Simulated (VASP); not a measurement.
# Be in VASP: notebook

Runs on Be. Level: LDA. Tasks: single point.

Program: VASP 6.6.1. These are calculated values, not measurements. Logs are shortened: lines on timing, memory, paths and dates and some standing lists are left out, and cuts for length are marked.

## (1) The cell of the first run

The typed cell holds 2 atoms: a = 2.285 Å, b = 2.285 Å, c = 3.584 Å, α = 90.00°, β = 90.00°, γ = 120.00°.

## (2) Single point, LDA

Input file INCAR:

```
SYSTEM = Be
PREC     = Accurate       ! precision mode
ENCUT    = 600            ! plane-wave cutoff, eV
EDIFF    = 1E-6           ! SCF threshold, eV
ISMEAR   = -1             ! smearing method
SIGMA    = 0.05           ! smearing width, eV
LREAL    = .FALSE.        ! projectors in reciprocal space
LASPH    = .TRUE.         ! aspherical terms in the spheres
NELM     = 120            ! most SCF steps
ALGO     = Normal         ! electronic algorithm
ISIF     = 2              ! what is computed and relaxed
LWAVE    = .FALSE.        ! write WAVECAR
LCHARG   = .FALSE.        ! write CHGCAR
NBANDS   = 9              ! bands
GGA_COMPAT= .FALSE.
```

Input file KPOINTS:

```
Automatic mesh
0
G
  9 9 5
  0 0 0
```

Input file POSCAR:

```
Be
1.0
    2.2853000000      0.0000000000      0.0000000000
   -1.1426500000      1.9791278600      0.0000000000
    0.0000000000      0.0000000000      3.5842000000
Be
2
Direct
    0.3338819202      0.6698653499      0.2473409213
    0.6666389430      0.3357626419      0.7476151900
```

Potentials or basis: VASP PAW LDA potentials, release 64 (Be).

Command:

```console
> cat potpaw_LDA.64/Be/POTCAR > POTCAR
> mpirun -np 1 vasp_std > vasp.out
```

OUTCAR:

```text
SYSTEM = Be
   PREC = Accurate
   ENCUT = 600
   EDIFF = 1E-6
   ISMEAR = -1
   LREAL = .FALSE.
   LASPH = .TRUE.
   NELM = 120
   ISIF = 2

 ion  position               nearest neighbor table
   1  0.334  0.670  0.247-   2 2.22   2 2.22   2 2.23   2 2.23   2 2.23   2 2.23
   2  0.667  0.336  0.748-   1 2.22   1 2.22   1 2.23   1 2.23   1 2.23   1 2.23

  LATTYP: Found a hexagonal cell.
 ALAT       =     2.2853000000
 C/A-ratio  =     1.5683717674

  Lattice vectors:

 A1 = (   2.2853000000,   0.0000000000,   0.0000000000)
 A2 = (  -1.1426500000,   1.9791278600,   0.0000000000)
 A3 = (   0.0000000000,   0.0000000000,   3.5842000000)

Analysis of symmetry for initial positions (statically):
=====================================================================
 Subroutine PRICEL returns:
 Original cell was already a primitive cell.

 Routine SETGRP: Setting up the symmetry group for a
 hexagonal supercell.

 Subroutine GETGRP returns: Found  2 space group operations
 (whereof  1 operations were pure point group operations)
 out of a pool of 24 trial point group operations.

The static configuration has the point symmetry C_1 .
 The point group associated with its full space group is S_2 .

Analysis of symmetry for dynamics (positions and initial velocities):
=====================================================================
 Subroutine PRICEL returns:
 Original cell was already a primitive cell.

 Routine SETGRP: Setting up the symmetry group for a
 hexagonal supercell.

 Subroutine GETGRP returns: Found  2 space group operations
 (whereof  1 operations were pure point group operations)
 out of a pool of 24 trial point group operations.

The dynamic configuration has the point symmetry C_1 .
 The point group associated with its full space group is S_2 .

 Subroutine INISYM returns: Found  2 space group operations
 (whereof  1 operations are pure point group operations),
 and found     1 'primitive' translations

----------------------------------------------------------------------------------------

                                     Primitive cell

  volume of cell :      16.2110

  direct lattice vectors                    reciprocal lattice vectors
     2.285300000  0.000000000  0.000000000     0.437579311  0.252636533  0.000000000
    -1.142650000  1.979127860  0.000000000     0.000000000  0.505273065  0.000000000
     0.000000000  0.000000000  3.584200000     0.000000000  0.000000000  0.279002288

  length of vectors
     2.285300000  2.285300004  3.584200000     0.505273066  0.505273065  0.279002288

  position of ions in fractional coordinates (direct lattice)
     0.333881920  0.669865350  0.247340921
     0.666638943  0.335762642  0.747615190

  ion indices of the primitive-cell ions
   primitive index   ion index
                 1           1
                 2           2

----------------------------------------------------------------------------------------

 KPOINTS: Automatic mesh

Automatic generation of k-mesh.
 Grid dimensions read from file:
 generate k-points for:    9    9    5

 Generating k-lattice:

  Cartesian coordinates                     Fractional coordinates (reciprocal lattice)
     0.048619923  0.028070726  0.000000000     0.111111111  0.000000000  0.000000000
     0.000000000  0.056141452  0.000000000     0.000000000  0.111111111  0.000000000
     0.000000000  0.000000000  0.055800458     0.000000000  0.000000000  0.200000000

  Length of vectors
     0.056141452  0.056141452  0.055800458

  Shift w.r.t. Gamma in fractional coordinates (k-lattice)
     0.000000000  0.000000000  0.000000000

 Subroutine IBZKPT returns following result:
 ===========================================

 Found    203 irreducible k-points:

 Following reciprocal coordinates:
            Coordinates               Weight
  0.000000  0.000000  0.000000      1.000000
  0.111111 -0.000000  0.000000      2.000000
  0.000000  0.111111  0.000000      2.000000
 -0.111111  0.111111  0.000000      2.000000
  0.222222 -0.000000  0.000000      2.000000
  0.000000  0.222222  0.000000      2.000000
[... 16 lines left out ...]
  0.333333  0.111111  0.000000      2.000000
 -0.111111  0.444444  0.000000      2.000000
 [... further k-points ...]
   k-points           NKPTS =    203   k-points in BZ     NKDIM =    203   number of bands    NBANDS=      9
   number of dos      NEDOS =    301   number of ions     NIONS =      2
   total plane-waves  NPLWV =   9720
   dimension x,y,z NGX =    18 NGY =   18 NGZ =   30
   dimension x,y,z NGXF=    36 NGYF=   36 NGZF=   60
   ions per type =               2
   NGX,Y,Z   is equivalent  to a cutoff of  13.09, 13.09, 13.91 a.u.
   NGXF,Y,Z  is equivalent  to a cutoff of  26.19, 26.19, 27.83 a.u.
 SYSTEM =  Be
   PREC   = accura    normal or accurate (medium, high low for compatibility)
   ISTART =      0    job   : 0-new  1-cont  2-samecut
   ICHARG =      2    charge: 1-file 2-atom 10-const
   ISPIN  =      1    spin polarized calculation?
   LNONCOLLINEAR =      F non collinear calculations
   LSORBIT =      F    spin-orbit coupling
   LASPH  =      T    aspherical Exc in radial PAW
   ENCUT  =  600.0 eV  44.10 Ry    6.64 a.u.   4.56  4.56  7.16*2*pi/ulx,y,z
   NELM   =    120;   NELMIN=  2; NELMDL= -5     # of ELM steps
   EDIFF  = 0.1E-05   stopping-criterion for ELM
   LREAL  =      F    real-space projection
   EDIFFG = 0.1E-04   stopping-criterion for IOM
   NSW    =      0    number of steps for IOM
   IBRION =     -1    ionic relax: 0-MD 1-quasi-New 2-CG
   NFREE  =      0    steps in history (QN), initial steepest desc. (CG)
   ISIF   =      2    stress and relaxation
   ISYM   =      2    0-nonsym 1-usesym 2-fastsym
   POTIM  = 0.5000    time-step for ionic-motion
   TEBEG  =    0.0;   TEEND  =   0.0 temperature during run
   PSTRESS=    0.0 pullay stress
   NELECT =       4.0000    total number of electrons
   NUPDOWN=      -1.0000    fix difference up-down
   EMIN   =  10.00;   EMAX   =-10.00  energy-range for DOS
   EFERMI =   0.00;   METHOD = LEGACY
   ISMEAR =    -1;   SIGMA  =   0.05  broadening in eV -4-tet -1-fermi 0-gaus
   EFERMI_NEDOS =   21; number of points for ismear=-14 and -15
   IALGO  =     38    algorithm
   IMIX   =      4    mixing-type and parameters
     AMIX     =   0.40;   BMIX     =  1.00
     AMIX_MAG =   1.60;   BMIX_MAG =  1.00
  volume/ion in A,a.u.               =       8.11        54.70
  Fermi-wavevector in a.u.,A,eV,Ry     =   1.026814  1.940397 14.345258  1.054347
  Thomas-Fermi vector in A             =   2.160726
   LORBIT       =      0    0 simple, 1 ext, 2 COOP (PROOUT), +10 PAW based schemes
   GGA     = CA    functional components
   LHFCALC =     F    Hartree Fock is set to
   AEXX    =    0.0000 exact exchange contribution
   IVDW    =     0    specifies the selected vdW correction
   LEPSILON=     F    determine dielectric tensor
   LRPA    =     F    only Hartree local field effects (RPA)
 non-spin polarized calculation
  energy-cutoff  :      600.00
  volume of cell :       16.21
 maximum number of plane-waves:       554
   NGX =  9   NGY =  9   NGZ = 15

 number of electron       4.0000000 magnetization

 Free energy of the ion-electron system (eV)
  ---------------------------------------------------
  ext. energy  EPLUGINS =         0.00000000
  ---------------------------------------------------
  free energy    TOTEN  =        -8.40333540 eV

  energy without entropy =       -8.40189451  energy(sigma->0) =       -8.40261495

 E-fermi :   6.2729     XC(G=0): -10.5398

 val. band max:        6.1068201683   @ k =   0.3333   0.1111   0.0000
 cond. band min:       6.2925234745   @ k =   0.3333  -0.0000   0.0000
 fundamental gap:      0.1857033062
 Fermi energy:         6.2729357638

 k-point     1 :       0.0000    0.0000    0.0000
  band No.  band energies     occupation
      1      -4.4950      2.00000
      2       2.2592      2.00000
      3       7.7824      0.00000
      4      21.9138      0.00000
      5      21.9240      0.00000
      6      24.7146      0.00000
      7      24.7304      0.00000
      8      26.7919      0.00000
      9      33.3413      0.00000

 k-point     2 :       0.1111   -0.0000    0.0000
  band No.  band energies     occupation
      1      -4.1498      2.00000
      2       2.7134      2.00000
      3       7.8697      0.00000
      4      19.5564      0.00000
      5      20.3388      0.00000
      6      24.6746      0.00000
      7      25.2463      0.00000
      8      26.0661      0.00000
      9      29.7037      0.00000

 k-point     3 :       0.0000    0.1111    0.0000
  band No.  band energies     occupation
      1      -4.1498      2.00000
      2       2.7135      2.00000
      3       7.8693      0.00000
      4      19.5557      0.00000
      5      20.3422      0.00000
      6      24.6794      0.00000
      7      25.2401      0.00000
      8      26.0633      0.00000
      9      29.6980      0.00000

 k-point     4 :      -0.1111    0.1111    0.0000
  band No.  band energies     occupation
      1      -4.1498      2.00000
      2       2.7134      2.00000
      3       7.8696      0.00000
      4      19.5562      0.00000
      5      20.3398      0.00000
      6      24.6759      0.00000
      7      25.2446      0.00000
      8      26.0653      0.00000
      9      29.7021      0.00000
[... 205 lines left out ...]
 k-point    22 :       0.3333   -0.1111    0.0000
  band No.  band energies     occupation
      1      -2.0720      2.00000
      2       5.4119      2.00000
      3       7.9248      0.00000
      4      13.1730      0.00000
      5      15.7937      0.00000
      6      20.8366      0.00000
      7      22.1036      0.00000
      8      23.3928      0.00000
      9      27.3822      0.00000

 k-point    23 :       0.3333    0.1111    0.0000
  band No.  band energies     occupation
      1      -0.0200      2.00000
      2       6.1068      1.93037
      3       8.0198      0.00000
      4      11.7932      0.00000
      5      14.2389      0.00000
      6      16.3794      0.00000
      7      19.6580      0.00000
      8      22.5826      0.00000
      9      25.5583      0.00000

 k-point    24 :      -0.1111    0.4444    0.0000
  band No.  band energies     occupation
      1      -0.0196      2.00000
      2       6.1014      1.93734
      3       8.0218      0.00000
      4      11.8002      0.00000
      5      14.2450      0.00000
      6      16.3714      0.00000
      7      19.6485      0.00000
      8      22.5842      0.00000
      9      25.5671      0.00000

 [... further k-points ...]
[... 5 lines left out ...]
  --------------------------------------------------------------------------------------
  -------------------------------------------------------------------------------------
  Total       -0.7012126     -0.6961320     -1.0226599     -0.0007377     -0.0000201     -0.0000056
  in kB      -69.3028332    -68.8007045   -101.0723789     -0.0729045     -0.0019842     -0.0005579
  external PRESSURE =     -79.7253055 kB  Pullay stress =       0.0000000 kB

 VOLUME and BASIS-vectors are now :
 -----------------------------------------------------------------------------
  energy-cutoff  :      600.00
  volume of cell :       16.21
      direct lattice vectors                 reciprocal lattice vectors
     2.285300000  0.000000000  0.000000000     0.437579311  0.252636533  0.000000000
    -1.142650000  1.979127860  0.000000000     0.000000000  0.505273065  0.000000000
     0.000000000  0.000000000  3.584200000     0.000000000  0.000000000  0.279002288

 POSITION                                       TOTAL-FORCE (eV/Angst)
 -----------------------------------------------------------------------------------
     -0.00240      1.32575      0.88652        -0.001544     -0.005398      0.006362
      1.13981      0.66452      2.67960         0.001544      0.005398     -0.006362
 -----------------------------------------------------------------------------------
    total drift:                                0.000000     -0.000000     -0.000000

  FREE ENERGIE OF THE ION-ELECTRON SYSTEM (eV)
  ---------------------------------------------------
  free  energy   TOTEN  =        -8.4033353961 eV

  energy  without entropy=       -8.4018945133  energy(sigma->0) =       -8.40261495
```

It took 12 s on 1 thread of Intel Xeon 8481C, shared host; peak memory 0.14 GiB.

Results:

| Item | Value |
| --- | --- |
| Free energy | -8.4033 eV |
| Pressure | -8.0 GPa |
| Largest force | 0.008 eV/Å |
| Band gap on the k mesh | zero (bands 2 and 3 overlap by 2.09 eV) |

Forces in eV/Å, atoms in the order of the input:
```
Be  -0.002 -0.005  0.006
Be   0.002  0.005 -0.006
```

Stress tensor (GPa, compression positive):
```
 -6.93  -0.01   0.00
 -0.01  -6.88   0.00
  0.00   0.00 -10.11
```

Caveat: the cell stands under tension.

## (3) Single point, LDA

Input file INCAR:

```
SYSTEM = Be
  PREC = Accurate
  ENCUT = 600
  EDIFF = 1E-6
  ISMEAR = -1
  SIGMA = 0.05
  LREAL = .False.
  LASPH = .True.
  NELM = 120
  ALGO = Normal
  ISIF = 2
  LWAVE = .False.
  LCHARG = .False.
  GGA = CA
  NBANDS = 9
  GGA_COMPAT = .False.
```

Input file KPOINTS:

```
Automatic mesh
0
Gamma
  9 9 5
  0 0 0
```

Input file POSCAR:

```
Be
1.0
    2.2853000000      0.0000000000      0.0000000000
   -1.1426500000      1.9791278600      0.0000000000
    0.0000000000      0.0000000000      3.5842000000
Be
2
Direct
    0.3305317658      0.6736260445      0.2477514932
    0.6699890974      0.3320019473      0.7472046181
```

Potentials or basis: VASP PAW LDA potentials, release 64 (Be).

Command:

```console
> cat potpaw_LDA.64/Be/POTCAR > POTCAR
> mpirun -np 1 vasp_std > vasp.out
```

Run time: 11 s. Hardware: 1 thread of Intel Xeon 8481C, shared host; peak memory 0.14 GiB.

Results (log left out):

| Property | Result |
| --- | --- |
| Free energy | -8.4019 eV |
| Pressure | -8.0 GPa |
| Largest force | 0.098 eV/Å |
| Band gap on the k mesh | zero (bands 2 and 3 overlap by 2.06 eV) |

Forces in eV/Å, atoms in the order of the input:
```
Be   0.079 -0.057 -0.013
Be  -0.079  0.057  0.013
```

Stress tensor (GPa, compression positive):
```
 -7.22   0.42  -0.01
  0.42  -6.65   0.00
 -0.01   0.00 -10.01
```

Levels at points of the mesh, in eV from the Fermi level:
```
           k point  band 1  band 2  band 3  band 4  band 5  band 6  band 7
(0.00, 0.00, 0.00)  -10.77   -4.02    1.51   15.55   15.74   18.30   18.59
```

Caveat: the cell stands under tension.

The gap in the log of VASP goes by the Fermi energy; the results here count the filled bands.